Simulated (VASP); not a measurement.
Set up this calculation in VASP 6.6.1, as the native input.

- Task: electric field gradients
- Functional: LDA
- Potentials or basis: VASP PAW LDA potentials, release 64 (C)
- Cutoff: 520 eV
- k mesh: 20 × 20 × 20
- Occupations: fermi-dirac, width 0.08 eV
- Spin: no spin polarisation
- Dipole correction: no
- Further INCAR settings: ALGO = Normal; EDIFF = 1e-08; NBANDS = 11

The structure of C lies in POSCAR:

```
C
1.0
    0.0000000000      1.7684127368      1.7684127368
    1.7684127368      0.0000000000      1.7684127368
    1.7684127368      1.7684127368      0.0000000000
C
2
Direct
    0.5000000000      0.5000000000      0.5000000000
    0.7500000000      0.7500000000      0.7500000000
```

The input as run:

INCAR

```
  ALGO = Normal
  EDIFF = 1E-8
  ENCUT = 520
  GGA_COMPAT = False
  ISIF = 2
  ISMEAR = -1
  LASPH = True
  LCHARG = False
  LEFG = True
  LREAL = False
  LWAVE = False
  NBANDS = 11
  NELM = 120
  PREC = Accurate
  SIGMA = 0.08
```

KPOINTS

```
k-points
0
Gamma
  20 20 20
```

Potentials or basis: VASP PAW LDA potentials, release 64 (C).

The run is started by

```bash
$ cat potpaw_LDA.64/C/POTCAR > POTCAR
$ mpirun -np 1 vasp_std > vasp.out
```

Results of the run:

| Property | Result |
| --- | --- |
| Pressure | -0.4 GPa |
| Band gap on the k mesh | 4.16 eV (least direct gap 5.61 eV) |
| Largest electric field gradient by atom | under 0.05 V/Å² on every atom |

Wall time 30 s on 1 thread of Intel Xeon 8481C, on a shared host, peak memory 0.13 GiB.
